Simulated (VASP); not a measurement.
**Ba: relaxation of cell and atoms with PBEsol**

The system is Ba.

```
CELL_PARAMETERS angstrom
4.11000 0.00000 0.00000
0.00000 4.11000 0.00000
0.00000 0.00000 4.11000
ATOMIC_POSITIONS crystal
Ba 0.00000 0.00000 0.00000
```

This isn't the form of Ba at room conditions, which is bcc.

| Property | Result |
| --- | --- |
| Program | VASP 6.6.1 |
| Task | relaxation of cell and atoms |
| Functional | PBEsol |
| Potentials or basis | VASP PAW PBE potentials, release 64 (Ba_sv) |
| Cutoff | 500 eV |
| k mesh | 11 × 11 × 11 |
| Occupations | fermi-dirac, width 0.05 eV |
| Spin | no spin polarisation |
| Target pressure | 10 GPa |
| Dipole correction | no |
| Further INCAR settings | ALGO = Normal; EDIFF = 1e-07; IBRION = 2; EDIFFG = -0.01; NSW = 50; ISIF = 3 |

The relaxed volume is 34.45 Å³/atom and the relaxed cell is a = 3.254 Å, b = 3.254 Å, c = 3.254 Å, α = 90.00°, β = 90.00°, γ = 90.00°. The space group after relaxing (to 0.1 Å) is Pm-3m (No. 221), the energy change on relaxing (the run minimises the enthalpy) is +420.5 meV/atom and the ionic steps are 3. The pressure after relaxing is 10.0 GPa and the band gap on the k mesh is zero (bands 5 and 6 overlap by 1.55 eV).

The path:
| step | energy change (eV) | largest force (eV/Å) | pressure (GPa) | volume (Å³) |
| --- | --- | --- | --- | --- |
| 1 | 0.0000 | 0.0000 | -1.19 | 69.43 |
| 2 | 0.6650 | 0.0000 | 14.69 | 31.21 |
| 3 | 0.4205 | 0.0000 | 9.98 | 34.45 |

Final structure:
```yaml
crystal:
  lattice:
    - [3.25377, 0.00000, 0.00000]
    - [0.00000, 3.25377, 0.00000]
    - [0.00000, 0.00000, 3.25377]
  atoms:
    - { symbol: Ba, position: [0.00000, 0.00000, 0.00000] }
```

Levels at points of the mesh, in eV from the Fermi level:
| k point | band 1 | band 2 | band 3 | band 4 | band 5 | band 6 | band 7 | band 8 | band 9 |
| --- | --- | --- | --- | --- | --- | --- | --- | --- | --- |
| (0.00, 0.00, 0.00) | -29.14 | -12.66 | -12.66 | -12.66 | -2.32 | -0.76 | -0.76 | 8.45 | 8.45 |

Wall time 35 s on 1 thread of Intel Xeon 8481C, with other jobs on the host, peak memory 0.2 GiB.

Caveat: the cell is relaxed towards a set pressure, so the run minimises the enthalpy, not the energy; the volume moved by over 15 % at a fixed basis, so the end points are rough; the PAW data sets were made with another functional, which shifts forces and pressure a little; spin-orbit coupling is left out, which moves the levels of the heavy elements.
